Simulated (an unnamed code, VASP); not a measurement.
Si3N4: VASP beside the unnamed code

```xyz
14
Lattice="7.5950 0.0000 0.0000 -3.7975 6.5775 0.0000 0.0000 0.0000 2.9603" Properties=species:S:1:pos:R:3 pbc="T T T"
Si    5.1687    1.1416    0.9640
Si    1.5957    5.0470    2.4442
Si    4.0220    3.9054    0.9640
Si   -1.3712    5.4359    2.4442
Si    2.2018    1.5304    0.9640
Si   -0.2245    2.6720    2.4442
N    -1.0292    2.1689    0.9640
N     5.2021    0.1931    2.4442
N     2.4338    4.6017    0.9640
N     4.8267    4.4086    2.4442
N    -1.4046    6.3843    0.9640
N     1.3637    1.9758    2.4442
N     0.0000    4.3850   -0.5165
N     3.7975    2.1925    0.9637
```

Change from the starting cell: z stretched by +2 %, ions relaxed.

Alike in both runs: task relaxation of the atoms; functional PBE; k mesh 4 × 4 × 10; occupations fermi-dirac, width 0.02 eV; no spin polarisation.

```csv
,VASP,unnamed code
version,VASP 6.6.1,unnamed code
potentials or method,"VASP PAW PBE potentials, release 64 (Si, N)","plane-wave PAW, scalar-relativistic"
plane-wave cutoff (eV),520,420
valence electrons in the cell,64,64
```

|  | VASP | unnamed code | unnamed code less VASP |
| --- | --- | --- | --- |
| gap on the k mesh at the Fermi level, each at its own relaxed structure (eV) | 3.94 | 3.95 | +0.013 |

The unnamed code's warnings: stress scf threshold loose.

How long it took:

|  | VASP | unnamed code |
| --- | --- | --- |
| wall time | not given | 15 s |
| run on | 4 cores (one MPI rank each) | 4 threads |
| processor | AMD EPYC 7R43 (Zen 3) | Arm Neoverse V1 |
| launch command | `mpirun -np 4 vasp_std > vasp.out` | `dft run input.yaml --threads 4 --pin off --max-ram 8192MiB --backend cpu --events-out ev --progress --plain --runs-dir out` |

Each time is that of a single run on a host shared with other jobs, which can slow it. The unnamed code's time covers its whole relaxation, of 4 steps. The unnamed code was a development build. These times show the scale of the cost.
